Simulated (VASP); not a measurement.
# CsBr (P4/mmm) in VASP: further runs

CsBr is run at these levels: PBEsol; tasks: single point.

Everything below comes from runs of VASP 6.6.1. Logs are shortened: lines on timing, memory, paths and dates and some standing lists are left out, and cuts for length are marked.

## Step 1: The cell of the first run

Symmetry: P4/mmm, No. 123, tetragonal system. Conventional cell: a = 4.072 Å, b = 4.072 Å, c = 4.286 Å, α = 90.00°, β = 90.00°, γ = 90.00°. Within 4.7 Å of Cs (site symmetry 4/mmm) lie 8 Br at 3.59 Å and 6 Cs at 4.07 to 4.29 Å. Br (site symmetry 4/mmm) has 8 Cs at 3.59 Å and 6 Br at 4.07 to 4.29 Å within 4.7 Å.

## Step 2: Single point, PBEsol

INCAR

```
ALGO = Normal
EDIFF = 1E-6
ENCUT = 500
GGA = PS
GGA_COMPAT = F
ISIF = 2
ISMEAR = 0
LASPH = T
LCHARG = T
LELF = T
LREAL = F
LVHAR = T
LWAVE = F
NBANDS = 15
NELM = 120
PREC = Accurate
SIGMA = 0.01
```

KPOINTS

```
k-points
0
Gamma
  4 4 4
```

POSCAR

```
CsBr
1.0
    4.0717000000      0.0000000000      0.0000000000
    0.0000000000      4.0717000000      0.0000000000
    0.0000000000      0.0000000000      4.2860000000
Cs Br
1 1
Direct
    0.0000000000      0.0000000000      0.0000000000
    0.5000000000      0.5000000000      0.5000000000
```

Potentials or basis: VASP PAW PBE potentials, release 64 (Cs_sv, Br).

Launch:

```console
cat potpaw_PBE.64/Cs_sv/POTCAR potpaw_PBE.64/Br/POTCAR > POTCAR
mpirun -np 1 vasp_std > vasp.out
```

OUTCAR:

```text
EDIFF = 1E-6
   ENCUT = 500
   GGA = PS
   ISIF = 2
   ISMEAR = 0
   LASPH = T
   LREAL = F
   NELM = 120
   PREC = Accurate

 ion  position               nearest neighbor table
   1  0.000  0.000  0.000-
   2  0.500  0.500  0.500-

  LATTYP: Found a simple tetragonal cell.
 ALAT       =     4.0717000000
 C/A-ratio  =     1.0526315789

  Lattice vectors:

 A1 = (   4.0717000000,   0.0000000000,   0.0000000000)
 A2 = (   0.0000000000,   4.0717000000,   0.0000000000)
 A3 = (   0.0000000000,   0.0000000000,   4.2860000000)

Analysis of symmetry for initial positions (statically):
=====================================================================
 Subroutine PRICEL returns:
 Original cell was already a primitive cell.

 Routine SETGRP: Setting up the symmetry group for a
 simple tetragonal supercell.

 Subroutine GETGRP returns: Found 16 space group operations
 (whereof 16 operations were pure point group operations)
 out of a pool of 16 trial point group operations.

The static configuration has the point symmetry D_4h.

Analysis of symmetry for dynamics (positions and initial velocities):
=====================================================================
 Subroutine PRICEL returns:
 Original cell was already a primitive cell.

 Routine SETGRP: Setting up the symmetry group for a
 simple tetragonal supercell.

 Subroutine GETGRP returns: Found 16 space group operations
 (whereof 16 operations were pure point group operations)
 out of a pool of 16 trial point group operations.

The dynamic configuration has the point symmetry D_4h.

 Subroutine INISYM returns: Found 16 space group operations
 (whereof 16 operations are pure point group operations),
 and found     1 'primitive' translations

----------------------------------------------------------------------------------------

                                     Primitive cell

  volume of cell :      71.0565

  direct lattice vectors                    reciprocal lattice vectors
     4.071700000  0.000000000  0.000000000     0.245597662  0.000000000  0.000000000
     0.000000000  4.071700000  0.000000000     0.000000000  0.245597662  0.000000000
     0.000000000  0.000000000  4.286000000     0.000000000  0.000000000  0.233317779

  length of vectors
     4.071700000  4.071700000  4.286000000     0.245597662  0.245597662  0.233317779

  position of ions in fractional coordinates (direct lattice)
     0.000000000  0.000000000  0.000000000
     0.500000000  0.500000000  0.500000000

  ion indices of the primitive-cell ions
   primitive index   ion index
                 1           1
                 2           2

----------------------------------------------------------------------------------------

 KPOINTS: k-points

Automatic generation of k-mesh.
 Grid dimensions read from file:
 generate k-points for:    4    4    4

 Generating k-lattice:

  Cartesian coordinates                     Fractional coordinates (reciprocal lattice)
     0.061399415  0.000000000  0.000000000     0.250000000  0.000000000  0.000000000
     0.000000000  0.061399415  0.000000000     0.000000000  0.250000000  0.000000000
     0.000000000  0.000000000  0.058329445     0.000000000  0.000000000  0.250000000

  Length of vectors
     0.061399415  0.061399415  0.058329445

  Shift w.r.t. Gamma in fractional coordinates (k-lattice)
     0.000000000  0.000000000  0.000000000

 Subroutine IBZKPT returns following result:
 ===========================================

 Found     18 irreducible k-points:

 Following reciprocal coordinates:
            Coordinates               Weight
  0.000000  0.000000  0.000000      1.000000
  0.250000  0.000000  0.000000      4.000000
  0.500000  0.000000  0.000000      2.000000
  0.250000  0.250000  0.000000      4.000000
  0.500000  0.250000  0.000000      4.000000
  0.500000  0.500000  0.000000      1.000000
[... 10 lines left out ...]
  0.500000  0.250000  0.500000      4.000000
  0.500000  0.500000  0.500000      1.000000
   k-points           NKPTS =     18   k-points in BZ     NKDIM =     18   number of bands    NBANDS=     15
   number of dos      NEDOS =    301   number of ions     NIONS =      2
   total plane-waves  NPLWV =  28800
   dimension x,y,z NGX =    30 NGY =   30 NGZ =   32
   dimension x,y,z NGXF=    60 NGYF=   60 NGZF=   64
   ions per type =               1   1
   NGX,Y,Z   is equivalent  to a cutoff of  12.25, 12.25, 12.41 a.u.
   NGXF,Y,Z  is equivalent  to a cutoff of  24.50, 24.50, 24.82 a.u.
 SYSTEM =  unknown system
   PREC   = accura    normal or accurate (medium, high low for compatibility)
   ISTART =      0    job   : 0-new  1-cont  2-samecut
   ICHARG =      2    charge: 1-file 2-atom 10-const
   ISPIN  =      1    spin polarized calculation?
   LNONCOLLINEAR =      F non collinear calculations
   LSORBIT =      F    spin-orbit coupling
   LASPH  =      T    aspherical Exc in radial PAW
   ENCUT  =  500.0 eV  36.75 Ry    6.06 a.u.   7.42  7.42  7.81*2*pi/ulx,y,z
[... 60 lines left out ...]
      2     -12.3777      2.00000
      3      -6.1358      2.00000
      4      -5.9841      2.00000
      5      -5.9841      2.00000
      6       0.0558      2.00000
      7       0.2472      2.00000
      8       0.2472      2.00000
      9       4.6559      0.00000
     10       4.8545      0.00000
     11       4.9552      0.00000
     12       9.4086      0.00000
     13       9.4086      0.00000
     14       9.8877      0.00000
     15      12.2071      0.00000

 k-point     2 :       0.2500    0.0000    0.0000
  band No.  band energies     occupation
      1     -19.4668      2.00000
      2     -12.3935      2.00000
      3      -6.3079      2.00000
      4      -6.0393      2.00000
      5      -5.9021      2.00000
      6      -0.7451      2.00000
      7      -0.1334      2.00000
      8       0.1201      2.00000
      9       5.2043      0.00000
     10       6.3718      0.00000
     11       6.4478      0.00000
     12       9.1100      0.00000
     13       9.4079      0.00000
     14       9.7921      0.00000
     15      10.0785      0.00000

 k-point     3 :       0.5000    0.0000    0.0000
  band No.  band energies     occupation
      1     -19.4159      2.00000
      2     -12.4157      2.00000
      3      -6.5733      2.00000
      4      -5.9365      2.00000
      5      -5.8158      2.00000
      6      -1.4764      2.00000
      7      -0.3343      2.00000
      8      -0.0182      2.00000
      9       6.0005      0.00000
     10       8.0023      0.00000
     11       8.2092      0.00000
     12       8.4716      0.00000
     13       9.2141      0.00000
     14       9.2868      0.00000
     15      10.3664      0.00000

 k-point     4 :       0.2500    0.2500    0.0000
  band No.  band energies     occupation
      1     -19.4212      2.00000
      2     -12.3569      2.00000
      3      -6.4625      2.00000
      4      -6.2260      2.00000
      5      -5.9616      2.00000
      6      -0.7788      2.00000
      7      -0.2021      2.00000
      8      -0.1519      2.00000
      9       6.0223      0.00000
     10       6.3320      0.00000
     11       7.3316      0.00000
     12       7.9271      0.00000
     13       9.1709      0.00000
     14       9.4579      0.00000
     15      10.8250      0.00000
[... 199 lines left out ...]
 k-point    16 :       0.2500    0.2500    0.5000
  band No.  band energies     occupation
      1     -19.3690      2.00000
      2     -12.2881      2.00000
      3      -6.5640      2.00000
      4      -6.4113      2.00000
      5      -6.2728      2.00000
      6      -0.8041      2.00000
      7      -0.7924      2.00000
      8      -0.1951      2.00000
      9       6.9704      0.00000
     10       7.0864      0.00000
     11       7.4153      0.00000
     12       8.6459      0.00000
     13       9.0135      0.00000
     14      10.0760      0.00000
     15      11.8456      0.00000

 k-point    17 :       0.5000    0.2500    0.5000
  band No.  band energies     occupation
      1     -19.3275      2.00000
      2     -12.2043      2.00000
      3      -6.8021      2.00000
      4      -6.5934      2.00000
      5      -6.2228      2.00000
      6      -0.9265      2.00000
      7      -0.8451      2.00000
      8      -0.6938      2.00000
      9       7.0544      0.00000
     10       7.3713      0.00000
     11       7.8085      0.00000
     12       8.0124      0.00000
     13      10.9870      0.00000
     14      11.0227      0.00000
     15      11.6669      0.00000

 k-point    18 :       0.5000    0.5000    0.5000
  band No.  band energies     occupation
      1     -19.2876      2.00000
      2     -12.1397      2.00000
      3      -6.6403      2.00000
      4      -6.6403      2.00000
      5      -6.4267      2.00000
      6      -1.3623      2.00000
      7      -1.3623      2.00000
      8      -1.2996      2.00000
      9       8.5308      0.00000
     10       9.0465      0.00000
     11       9.0465      0.00000
     12       9.4184      0.00000
     13       9.8531      0.00000
     14       9.8531      0.00000
     15      11.9235      0.00000

------------------------ aborting loop because EDIFF is reached ----------------------------------------

  FORCE on cell =-STRESS in cart. coord.  units (eV):
  Direction    XX          YY          ZZ          XY          YZ          ZX
  --------------------------------------------------------------------------------------
  -------------------------------------------------------------------------------------
  Total        0.8323047      0.8323047      0.2817732      0.0000000      0.0000000      0.0000000
  in kB       18.7667554     18.7667554      6.3534052      0.0000000      0.0000000      0.0000000
  external PRESSURE =      14.6289720 kB  Pullay stress =       0.0000000 kB

 VOLUME and BASIS-vectors are now :
 -----------------------------------------------------------------------------
  energy-cutoff  :      500.00
  volume of cell :       71.06
      direct lattice vectors                 reciprocal lattice vectors
     4.071700000  0.000000000  0.000000000     0.245597662  0.000000000  0.000000000
     0.000000000  4.071700000  0.000000000     0.000000000  0.245597662  0.000000000
     0.000000000  0.000000000  4.286000000     0.000000000  0.000000000  0.233317779

 POSITION                                       TOTAL-FORCE (eV/Angst)
 -----------------------------------------------------------------------------------
      0.00000      0.00000      0.00000         0.000000      0.000000      0.000000
      2.03585      2.03585      2.14300         0.000000      0.000000      0.000000
 -----------------------------------------------------------------------------------
    total drift:                                0.000000      0.000000     -0.000000

  FREE ENERGIE OF THE ION-ELECTRON SYSTEM (eV)
  ---------------------------------------------------
  free  energy   TOTEN  =        -6.3120084064 eV

  energy  without entropy=       -6.3120084064  energy(sigma->0) =       -6.31200841
```

It took 11 s on 1 thread of Intel Xeon 6975P-C (Granite Rapids), shared host; peak memory 0.17 GiB.

What came out:

* Free energy: -6.3120 eV
* Pressure: 1.5 GPa
* Band gap on the k mesh: 4.41 eV, direct

Stress tensor (GPa, compression positive):
```
1.88 0.00 0.00
0.00 1.88 0.00
0.00 0.00 0.64
```

Caveat: the PAW data sets were made with another functional, which shifts forces and pressure a little; spin-orbit coupling is left out, which moves the levels of the heavy elements. A hybrid or GW would open this gap; PBEsol tends to underestimate it.

## Step 3: Single point, PBEsol

This run uses another cell than the first one, of 37.42 Å³/atom, 1.053 times its volume.

INCAR

```
PREC = Accurate
ENCUT = 500
EDIFF = 1E-6
ISMEAR = 0
SIGMA = 0.01
LREAL = False
LASPH = True
NELM = 120
ALGO = Normal
ISIF = 2
LWAVE = False
LCHARG = False
GGA = PS
NBANDS = 15
GGA_COMPAT = False
```

KPOINTS

```
Automatic mesh
0
Gamma
  4 4 4
```

POSCAR

```
CsBr
1.0
    4.1788500000      0.0000000000      0.0000000000
    0.0000000000      4.1788500000      0.0000000000
    0.0000000000      0.0000000000      4.2860000000
Cs Br
1 1
Direct
    0.0000000000      0.0000000000      0.0000000000
    0.5000000000      0.5000000000      0.5000000000
```

Potentials or basis: VASP PAW PBE potentials, release 64 (Cs_sv, Br).

Launch:

```console
cat potpaw_PBE.64/Cs_sv/POTCAR potpaw_PBE.64/Br/POTCAR > POTCAR
mpirun -np 1 vasp_std > vasp.out
```

Run time: 7.7 s. Hardware: 1 thread of Intel Xeon 6975P-C (Granite Rapids), shared host; peak memory 0.17 GiB.

The run converged. Its results:

```yaml
Free_energy: -6.3411 eV
Pressure: 0.4 GPa
Band_gap_on_the_k_mesh: 4.46 eV, direct
```

Stress tensor (GPa, compression positive):
```
0.60 0.00 0.00
0.00 0.60 0.00
0.00 0.00 0.01
```

Levels at points of the mesh, in eV from the valence-band top:
```csv
k point,band 4,band 5,band 6,band 7,band 8,band 9,band 10,band 11,band 12,band 13
"(0.00, 0.00, 0.00)",-6.27,-6.27,-0.09,0.00,0.00,4.46,4.67,4.71,9.14,9.14
"(0.50, 0.00, 0.00)",-6.19,-6.14,-1.53,-0.39,-0.24,5.81,7.47,7.86,8.12,8.91
"(0.50, 0.50, 0.00)",-7.01,-6.10,-0.66,-0.66,-0.12,5.15,5.23,6.99,6.99,11.46
"(0.00, 0.00, 0.50)",-6.15,-6.15,-1.51,-0.27,-0.27,5.73,7.28,7.80,8.16,9.14
"(0.50, 0.00, 0.50)",-6.95,-6.07,-0.66,-0.61,-0.02,5.09,5.42,7.18,7.29,11.25
"(0.50, 0.50, 0.50)",-6.80,-6.70,-1.40,-1.40,-1.37,8.29,8.53,8.53,9.12,9.31
```

Caveat: the PAW data sets were made with another functional, which shifts forces and pressure a little; spin-orbit coupling is left out, which moves the levels of the heavy elements.

## Step 4: Single point, PBEsol

This run uses another cell than the first one, of 41.36 Å³/atom, 1.164 times its volume.

INCAR

```
SYSTEM = CsBr
PREC = Accurate
ENCUT = 500
EDIFF = 1E-6
ISMEAR = 0
SIGMA = 0.01
LREAL = .False.
LASPH = .True.
NELM = 120
ALGO = Normal
ISIF = 2
LWAVE = .False.
LCHARG = .False.
GGA = PS
NBANDS = 15
GGA_COMPAT = .False.
```

KPOINTS

```
Automatic mesh
0
Gamma
  4 4 4
  0 0 0
```

POSCAR

```
CsBr
1.0
    4.3931500000      0.0000000000      0.0000000000
    0.0000000000      4.3931500000      0.0000000000
    0.0000000000      0.0000000000      4.2860000000
Cs Br
1 1
Direct
    0.0000000000      0.0000000000      0.0000000000
    0.5000000000      0.5000000000      0.5000000000
```

Launch:

```console
cat potpaw_PBE.64/Cs_sv/POTCAR potpaw_PBE.64/Br/POTCAR > POTCAR
mpirun -np 1 vasp_std > vasp.out
```

It took 6.3 s on 1 thread of Intel Xeon 6975P-C (Granite Rapids), shared host; peak memory 0.18 GiB.

The run converged. Its results:

```
Free energy            : -6.3241 eV
Pressure               : -1.0 GPa
Band gap on the k mesh : 4.07 eV, indirect (least direct gap 4.09 eV)
```

Stress tensor (GPa, compression positive):
```
-1.16  0.00  0.00
 0.00 -1.16  0.00
 0.00  0.00 -0.61
```

Levels at points of the mesh, in eV from the valence-band top:
```tsv
k point	band 4	band 5	band 6	band 7	band 8	band 9	band 10	band 11	band 12	band 13
(0.00, 0.00, 0.00)	-6.51	-6.46	-0.11	-0.11	-0.02	4.07	4.76	4.81	8.74	8.95
(0.50, 0.00, 0.00)	-6.42	-6.38	-1.33	-0.31	-0.18	5.73	6.85	7.23	8.14	8.62
(0.50, 0.50, 0.00)	-7.01	-6.33	-0.63	-0.63	0.00	5.00	5.38	7.19	7.19	10.43
(0.00, 0.00, 0.50)	-6.41	-6.41	-1.34	-0.28	-0.28	5.81	7.00	7.30	8.08	8.45
(0.50, 0.00, 0.50)	-6.98	-6.35	-0.67	-0.63	-0.09	5.06	5.22	6.92	7.02	10.53
(0.50, 0.50, 0.50)	-6.83	-6.83	-1.18	-1.16	-1.16	7.89	7.89	8.10	8.68	8.68
```

Caveat: the PAW data sets were made with another functional, which shifts forces and pressure a little; spin-orbit coupling is left out, which moves the levels of the heavy elements. A k mesh can miss the band edges.

## Step 5: Single point, PBEsol

This run uses another cell than the first one, of 43.40 Å³/atom, 1.222 times its volume.

INCAR

```
SYSTEM = CsBr
PREC = Accurate
ENCUT = 500
EDIFF = 1E-6
ISMEAR = 0
SIGMA = 0.01
LREAL = .FALSE.
LASPH = .TRUE.
NELM = 120
ALGO = Normal
ISIF = 2
LWAVE = .FALSE.
LCHARG = .FALSE.
GGA = PS
NBANDS = 15
GGA_COMPAT = .FALSE.
```

KPOINTS

```
regular mesh
0
G
  4 4 4
  0 0 0
```

POSCAR

```
CsBr
1.0
    4.5003000000      0.0000000000      0.0000000000
    0.0000000000      4.5003000000      0.0000000000
    0.0000000000      0.0000000000      4.2860000000
Cs Br
1 1
Direct
    0.0000000000      0.0000000000      0.0000000000
    0.5000000000      0.5000000000      0.5000000000
```

Launch:

```console
cat potpaw_PBE.64/Cs_sv/POTCAR potpaw_PBE.64/Br/POTCAR > POTCAR
mpirun -np 1 vasp_std > vasp.out
```

Run time: 8.1 s. Hardware: 1 thread of Intel Xeon 6975P-C (Granite Rapids), shared host; peak memory 0.19 GiB.

Results (log left out):

| Property | Result |
| --- | --- |
| Free energy | -6.2869 eV |
| Pressure | -1.4 GPa |
| Band gap on the k mesh | 3.84 eV, indirect (least direct gap 3.87 eV) |

Stress tensor (GPa, compression positive):
```
-1.76  0.00  0.00
 0.00 -1.76  0.00
 0.00  0.00 -0.72
```

Levels at points of the mesh, in eV from the valence-band top:
```csv
k point,band 5,band 6,band 7,band 8,band 9,band 10,band 11,band 12
"(0.00, 0.00, 0.00)",-6.61,-0.21,-0.21,-0.03,3.84,4.71,4.82,8.41
"(0.50, 0.00, 0.00)",-6.55,-1.30,-0.38,-0.15,5.60,6.53,6.89,8.10
"(0.50, 0.50, 0.00)",-6.51,-0.68,-0.68,0.00,4.85,5.37,7.21,7.21
"(0.00, 0.00, 0.50)",-6.59,-1.32,-0.34,-0.34,5.78,6.79,7.01,7.98
"(0.50, 0.00, 0.50)",-6.55,-0.74,-0.66,-0.17,4.99,5.06,6.68,6.88
"(0.50, 0.50, 0.50)",-6.94,-1.16,-1.11,-1.11,7.52,7.52,7.94,8.35
```

Caveat: the PAW data sets were made with another functional, which shifts forces and pressure a little; spin-orbit coupling is left out, which moves the levels of the heavy elements. A k mesh can miss the band edges.

## Step 6: Summary

```tsv
cell	gap on the mesh (eV)	pressure (GPa)
a = 4.072, b = 4.072, c = 4.286 Å, 2 atoms	4.41	1.5
a = 4.179, b = 4.179, c = 4.286 Å, 2 atoms	4.46	0.4
a = 4.393, b = 4.393, c = 4.286 Å, 2 atoms	4.07	-1.0
a = 4.500, b = 4.500, c = 4.286 Å, 2 atoms	3.84	-1.4
```

Alike in all rows: task single point; level PBEsol; potentials or basis VASP PAW PBE potentials, release 64 (Cs_sv, Br); no spin polarisation; k mesh 4 × 4 × 4; cutoff (eV) 500; smearing gaussian 0.01 eV.

Caveats: the PAW data sets were made with another functional, which shifts forces and pressure a little; spin-orbit coupling is left out, which moves the levels of the heavy elements.

Total energies depend on the potentials used, so only differences within one code and one set of settings carry meaning.
